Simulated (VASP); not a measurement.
Crystal: SnPbO2.

```
Sn Pb O
1.0
     0.00443    3.91739    0.01147
    -0.06873    0.01518    5.28807
     7.86736    0.00886   -0.10386
Sn Pb O
2 2 4
Cartesian
  3.8779 0.0906 1.0084
  7.9042 0.0186 1.0176
  1.9300 1.9774 4.0474
  5.9005 1.9697 3.9347
  3.9053 1.8874 0.0719
  7.8601 2.0015 -0.0510
  1.8979 0.0616 0.0063
  5.9380 3.8197 -0.0499
```

```yaml
Program: VASP 6.6.1
Task: relaxation of cell and atoms
Functional: PBE
Potentials_or_basis: VASP PAW PBE potentials, release 64 (Sn_d, Pb_d, O)
Cutoff: 600 eV
k_mesh: 4 × 4 × 2
Occupations: gaussian, width 0.1 eV
Spin: no spin polarisation
```

At the start: pressure 2.4 GPa; volume 20.37 Å³/atom.

**Question.** Where does the relaxation end?

**Answer.** Over 14 steps the energy falls by 38.5 meV/atom and the volume is 20.40 Å³/atom (+0.2 %); space group P4mm (No. 99, to 0.05 Å).

The path:
```
step  energy change (eV)  largest force (eV/Å)  pressure (GPa)  volume (Å³)
   1              0.0000                1.8905            2.43       162.95
   2             -0.1907                0.7369           -2.87       170.30
   3             -0.2066                0.6004           -1.83       168.51
   4             -0.2844                0.3291            0.12       164.68
   5             -0.2860                0.2908            0.47       164.07
   6             -0.3007                0.1252           -0.01       164.51
   7             -0.3020                0.1369           -0.20       164.69
   8             -0.3050                0.1039            0.03       164.09
   9             -0.3053                0.1088            0.16       163.80
  10             -0.3062                0.0614           -0.15       164.07
  11             -0.3062                0.0600           -0.11       164.04
  12             -0.3069                0.0367           -0.06       163.76
  13             -0.3073                0.0492            0.03       163.33
  14             -0.3077                0.0245           -0.06       163.24
```

Final structure:
```
Sn Pb O
1.0
    -0.00049    3.96513   -0.00451
     0.00109   -0.00645    5.24451
     7.84982   -0.00018   -0.00045
Sn Pb O
2 2 4
Direct
  0.00091 0.21187 0.49997
  0.00040 0.21229 0.99997
  0.49894 0.76023 0.24969
  0.49954 0.76015 0.75008
  0.49954 0.01028 0.50012
  0.50070 0.01156 0.00000
  0.00041 0.00655 0.25004
  0.99956 0.00707 0.75012
```

Run time: the PBE cell relaxation behind this (8 atoms in its input) needed 14 min (wall time) on one MPI rank of Intel Xeon 6975P-C (Granite Rapids). Command: `mpirun -np 1 vasp_std > vasp.out`. The host was shared with other jobs, which can slow a run.
